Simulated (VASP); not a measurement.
Sr2VNiO6: single point with PBE

Crystal: Sr2VNiO6.

```
CELL_PARAMETERS angstrom
0.00000 5.54366 0.00000
5.54366 0.00000 0.00000
2.77183 2.77183 -3.94698
ATOMIC_POSITIONS crystal
O 0.22700 0.28900 0.00000
O 0.28900 0.77300 0.00000
O 0.77300 0.71100 0.00000
O 0.71100 0.22700 0.00000
O 0.25500 0.25500 0.49000
O 0.74500 0.74500 0.51000
V 0.50000 0.50000 0.00000
Sr 0.75000 0.25000 0.50000
Sr 0.25000 0.75000 0.50000
Ni 0.00000 0.00000 0.00000
```

- Program: VASP 6.6.1
- Task: single point
- Functional: PBE
- Potentials or basis: VASP PAW PBE potentials, release 64 (O, V_sv, Sr_sv, Ni)
- Cutoff: 700 eV
- k mesh: 5 × 5 × 5, shifted
- Occupations: gaussian, width 0.05 eV
- Spin: no spin polarisation

```
Pressure               : -7.9 GPa
Largest force          : 0.258 eV/Å
Band gap on the k mesh : zero (an odd number of electrons rules out a gap without spin polarisation)
```

Forces in eV/Å, atoms in the order of the input:
```
O   -0.244 -0.082  0.000
O    0.059 -0.204  0.000
O    0.244  0.082  0.000
O   -0.059  0.204  0.000
O    0.000  0.000  0.032
O    0.000  0.000 -0.032
V    0.000  0.000  0.000
Sr   0.000  0.000 -0.002
Sr   0.000  0.000  0.002
Ni   0.000  0.000  0.000
```

Stress tensor (GPa, compression positive):
```
-8.24 -0.07  0.00
-0.07 -8.20  0.00
 0.00  0.00 -7.40
```

Levels at points of the mesh, in eV from the Fermi level:
| k point | band 35 | band 36 | band 37 | band 38 | band 39 | band 40 | band 41 | band 42 | band 43 | band 44 |
| --- | --- | --- | --- | --- | --- | --- | --- | --- | --- | --- |
| (0.50, 0.50, 0.50) | -1.42 | -1.37 | -0.76 | -0.62 | -0.50 | -0.45 | 0.03 | 1.18 | 1.65 | 1.65 |

Wall time 7.7 min on 4 MPI ranks on AMD EPYC 7R43 64-Core Processor (Zen 3), on a shared host, peak memory 0.36 GiB a rank.

Caveat: the cell stands under tension; an odd number of electrons without spin polarisation forces a metal; a magnetic or distorted state may lie lower; the run has no spin polarisation; semilocal functionals often make such compounds metallic where correlation or magnetic order opens a gap, which also shifts bond lengths. With open d or f shells a metallic result of PBE can be an artefact of self-interaction; +U or a hybrid may open a gap.
